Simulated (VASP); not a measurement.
Write the native input for VASP 6.6.1 that does the following.

* Task: single point
* Functional: PBE
* Potentials or basis: VASP PAW PBE potentials, release 64 (Y_sv)
* Cutoff: 400 eV
* k mesh: 1 × 1 × 1
* Occupations: fermi-dirac, width 0.1 eV
* Spin: no spin polarisation
* Dipole correction: no
* Further INCAR settings: ALGO = Normal; EDIFF = 1e-06; NBANDS = 12

The structure of Y lies in POSCAR:

```
Y
1.0
    8.0000000000      0.0000000000      0.0000000000
    0.0000000000      8.0000000000      0.0000000000
    0.0000000000      0.0000000000      8.0000000000
Y
1
Direct
    0.5100000000      0.5200000000      0.4900000000
```

These files were run (other wordings do the same):

INCAR

```
SYSTEM = Y
PREC     = Accurate       ! precision mode
ENCUT    = 400            ! plane-wave cutoff, eV
EDIFF    = 1E-6           ! SCF threshold, eV
ISMEAR   = -1             ! smearing method
SIGMA    = 0.1            ! smearing width, eV
LREAL    = .FALSE.        ! projectors in reciprocal space
LASPH    = .TRUE.         ! aspherical terms in the spheres
NELM     = 120            ! most SCF steps
ALGO     = Normal         ! electronic algorithm
ISIF     = 2              ! what is computed and relaxed
LWAVE    = .FALSE.        ! write WAVECAR
LCHARG   = .FALSE.        ! write CHGCAR
GGA      = PE             ! functional
NBANDS   = 12             ! bands
GGA_COMPAT= .FALSE.
```

KPOINTS

```
Automatic mesh
0
G
  1 1 1
  0 0 0
```

Potentials or basis: VASP PAW PBE potentials, release 64 (Y_sv).

Run with:

```console
$ cat potpaw_PBE.64/Y_sv/POTCAR > POTCAR
$ mpirun -np 1 vasp_gam > vasp.out
```

It took 40 s on 1 thread of Intel Xeon 8259CL, on a shared host, peak memory 0.35 GiB.
